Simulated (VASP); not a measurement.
A run of VASP 6.6.1 is set up as follows.

File INCAR:

```
SYSTEM = Al
ALGO = Normal
DIPOL = 0.5 0.5 0.676
EDIFF = 1E-6
ENCUT = 400
GGA = PE
GGA_COMPAT = .False.
IDIPOL = 3
ISIF = 2
ISMEAR = 1
LASPH = .True.
LCHARG = .True.
LDIPOL = .True.
LELF = .True.
LREAL = .False.
LVACPOTAV = .True.
LVHAR = .True.
LWAVE = .False.
NBANDS = 12
NELM = 120
NELMDL = -8
PREC = Accurate
SIGMA = 0.1
```

KPOINTS

```
k-points
0
Gamma
  15 15 1
  0 0 0
```

POSCAR

```
Al
1.0
    2.9363250569      0.0000000000      0.0000000000
   -1.4681625285      2.5429320930      0.0000000000
    0.0000000000      0.0000000000     26.2921482302
Al
3
Direct
    0.6666666667      0.3333333333      0.5905282854
    0.3333333333      0.6666666667      0.6757302008
    0.0000000000      1.0000000000      0.7625897736
```

Potentials or basis: VASP PAW PBE potentials, release 64 (Al).

Launch:

```sh
$ cat potpaw_PBE.64/Al/POTCAR > POTCAR
$ mpirun -np 1 vasp_std > vasp.out
```

Question: Estimate the largest force.

Answer: 0.231 eV/Å.

Question: Predict the band gap on the k mesh.

Answer: Zero (an odd number of electrons rules out a gap without spin polarisation).

Forces on the atoms (eV/Å):
```
Al   0.000  0.000 -0.231
Al   0.000  0.000  0.131
Al   0.000  0.000  0.100
```

The PBE single point behind this (3 atoms in its input) took 1.9 min on one MPI rank of Intel Xeon (Emerald Rapids). The host was shared with other jobs.
